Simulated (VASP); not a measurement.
Wanted: the native input for a VASP 6.6.1 run.

| Quantity | Value |
| --- | --- |
| Task | single point |
| Functional | PBE |
| Potentials or basis | VASP PAW PBE potentials, release 64 (Pb_d, Te) |
| Cutoff | 520 eV |
| k mesh | 9 × 9 × 5 |
| Occupations | fermi-dirac, width 0.1 eV |
| Spin | no spin polarisation |
| Dipole correction | no |
| Further INCAR settings | ALGO = Normal; EDIFF = 1e-06; NBANDS = 28 |

The structure of TePb (NiAs type) lies in POSCAR:

```
TePb
1.0
    4.2435931841      0.0000000000      0.0000000000
   -2.1217965921      3.6750595008      0.0000000000
    0.0000000000      0.0000000000      7.8453938492
Pb Te
2 2
Direct
    0.0000000000      0.0000000000      0.0000000000
    0.0000000000      0.0000000000      0.5000000000
    0.3333333333      0.6666666667      0.2500000000
    0.6666666667      0.3333333333      0.7500000000
```

These files were run (other wordings do the same):

INCAR

```
  ALGO = Normal
  EDIFF = 1E-6
  ENCUT = 520
  GGA = PE
  ISIF = 2
  ISMEAR = -1
  LASPH = T
  LCHARG = F
  LREAL = F
  LWAVE = F
  NBANDS = 28
  NELM = 100
  PREC = Accurate
  SIGMA = 0.1
```

KPOINTS

```
k-points
0
Gamma
  9 9 5
```

Potentials or basis: VASP PAW PBE potentials, release 64 (Pb_d, Te).

Command:

```bash
$ cat potpaw_PBE.64/Pb_d/POTCAR potpaw_PBE.64/Te/POTCAR > POTCAR
$ mpirun -np 1 vasp_std > vasp.out
```

It gave:

```
Pressure               : 8.1 GPa
Band gap on the k mesh : zero (bands 20 and 21 overlap by 0.44 eV)
```

Caveat: the cell stands under pressure; semilocal functionals underestimate gaps, and a narrow one can read as zero; spin-orbit coupling is left out, which moves the levels of the heavy elements.

Wall time 95 s on 1 thread of Intel(R) Xeon(R) Platinum 8259CL CPU @ 2.50GHz (Skylake/Cascade Lake), with other jobs on the host, peak memory 0.3 GiB.
